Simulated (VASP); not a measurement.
Here is a VASP 6.6.1 calculation.

INCAR

```
  PREC = Accurate
  ENCUT = 500
  EDIFF = 1E-6
  ISMEAR = 1
  SIGMA = 0.1
  LREAL = F
  LASPH = T
  NELM = 120
  ALGO = Normal
  ISIF = 2
  LWAVE = F
  LCHARG = T
  GGA = CA
  LELF = T
  LVHAR = T
  NBANDS = 23
  GGA_COMPAT = F
```

File KPOINTS:

```
regular mesh
0
Gamma
  4 4 4
```

Contents of POSCAR:

```
CsNa3
1.0
    0.0000000000      4.7311220000      4.7311220000
    4.7311220000      0.0000000000      4.7311220000
    4.7311220000      4.7311220000      0.0000000000
Cs Na
1 3
Direct
    0.0000000000      0.0000000000      0.0000000000
    0.2500000000      0.2500000000      0.2500000000
    0.7500000000      0.7500000000      0.7500000000
    0.5211366352      0.5211366352      0.4788633648
```

Potentials or basis: VASP PAW LDA potentials, release 64 (Cs_sv, Na_pv).

Run with:

```sh
$ cat potpaw_LDA.64/Cs_sv/POTCAR potpaw_LDA.64/Na_pv/POTCAR > POTCAR
$ mpirun -np 1 vasp_std > vasp.out
```

(1) What does it give for the pressure?

(2) Estimate the band gap on the k mesh.

(3) Predict the largest force.

Answers

(1) -0.6 GPa.

(2) zero (bands 15 and 16 overlap by 1.63 eV).

(3) 0.048 eV/Å.

Caveat: spin-orbit coupling is left out, which moves the levels of the heavy elements.

Cost: the LDA single point behind this (4 atoms in its input) needed 55 s of wall time on one MPI rank of Intel Xeon 8481C. The host was shared with other jobs.
